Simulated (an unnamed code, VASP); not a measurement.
## One calculation of Zn, two programs

```
Zn
1.0
     0.00000    1.89275    1.89275
     1.89275    0.00000    1.89275
     1.89275    1.89275    0.00000
Zn
1
Direct
  0.00000 0.00000 0.00000
```

Alike in both runs: task single point; functional LDA; k mesh 14 × 14 × 14; occupations fermi-dirac, width 0.1 eV; non-collinear spin, spin-orbit coupling.

|  | VASP | unnamed code |
| --- | --- | --- |
| version | VASP 6.6.1 | unnamed code |
| potentials or method | VASP PAW LDA potentials, release 64 (Zn), cutoff 520 eV | plane waves (420 eV) with PAW, fully relativistic with spin-orbit coupling |
| valence electrons in the cell | 12 | 12 |

|  | VASP | unnamed code | unnamed code less VASP |
| --- | --- | --- | --- |
| net moment per atom (μB) | 0.00 | 0.00 | 0.000 |

LDA's correlation is that of Perdew and Zunger in VASP and of Perdew and Wang (1992) in the unnamed code.
